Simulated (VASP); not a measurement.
A run of VASP 6.6.1:

File INCAR:

```
ALGO     = Normal         # electronic algorithm
EDIFF    = 1E-6           # SCF threshold, eV
ENCUT    = 750            # plane-wave cutoff, eV
GGA      = PS             # functional
GGA_COMPAT= False        
ISIF     = 2              # what is computed and relaxed
ISMEAR   = -1             # smearing method
LASPH    = True           # aspherical terms in the spheres
LCHARG   = False          # write CHGCAR
LREAL    = False          # projectors in reciprocal space
LWAVE    = False          # write WAVECAR
NBANDS   = 13             # bands
NELM     = 120            # most SCF steps
PREC     = Accurate       # precision mode
SIGMA    = 0.05           # smearing width, eV
```

Contents of KPOINTS:

```
k-points
0
Gamma
  8 8 8
```

File POSCAR:

```
Li2S
1.0
    0.0000000000      2.8445000000      2.8445000000
    2.8445000000      0.0000000000      2.8445000000
    2.8445000000      2.8445000000      0.0000000000
S Li
1 2
Direct
    0.0000000000      0.0000000000      0.0000000000
    0.7500000000      0.7500000000      0.7500000000
    0.2500000000      0.2500000000      0.2500000000
```

Potentials or basis: VASP PAW PBE potentials, release 64 (S, Li_sv).

Run with:

```sh
$ cat potpaw_PBE.64/S/POTCAR potpaw_PBE.64/Li_sv/POTCAR > POTCAR
$ mpirun -np 1 vasp_std > vasp.out
```

Hardware: 1 thread of Intel(R) Xeon(R) 6975P-C (Granite Rapids) (shared host).

Question: Estimate the wall time of this run.

Answer: It took 12 s on 1 thread of Intel(R) Xeon(R) 6975P-C (Granite Rapids), on a shared host, peak memory 0.19 GiB. Counts: scf iterations 12, k points 29.
